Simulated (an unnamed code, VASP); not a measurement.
# One calculation of CuO, two programs

```
Cu O
1.0
     4.16094    0.00000    0.00000
     0.00000    4.16094    0.00000
     0.00000    0.00000    3.88764
Cu O
3 3
Direct
  0.50000 0.00000 0.50000
  0.00000 0.50000 0.50000
  0.00000 0.00000 0.00000
  0.00000 0.00000 0.50000
  0.50000 0.00000 0.00000
  0.00000 0.50000 0.00000
```

Alike in both runs: functional PBEsol; k mesh 6 × 6 × 6; occupations fermi-dirac, width 0.05 eV; no spin polarisation.

```csv
,VASP,unnamed code
version,VASP 6.6.1,unnamed code
potentials or method,"VASP PAW PBE potentials, release 64 (Cu_sv_GW, O)",unnamed-code PAW
plane-wave cutoff (eV),820,420
valence electrons in the cell,75,75
task,single point,density of states
```

The unnamed code gave:

| Property | Result |
| --- | --- |
| gap on the k mesh at the Fermi level (eV) | none |
| pressure (GPa) | -5.4 |
| traceless stress, the component that is largest in VASP (GPa) | -3.26 |

Problem. What did VASP give for the same quantities?

Solution. gap on the k mesh at the Fermi level (eV): none; pressure (GPa): -6.0; traceless stress, the component that is largest in VASP (GPa): -3.18.

VASP's potentials were made for PBE, not for PBEsol. A gap of «none» marks a metal or a gap that the smearing closes.

Cost of the runs:

- unnamed code: 7.1 s of wall time on 2 threads of an Intel Xeon Platinum 8259CL (Skylake/Cascade Lake), started by `dft run input.yaml --threads 2 --pin off --max-ram 5632MiB --backend cpu --events-out ev --progress --plain --runs-dir out`.

Each run was timed once on a shared host, so it is rough. A run may also have computed things that aren't shown. The unnamed code was a development build.
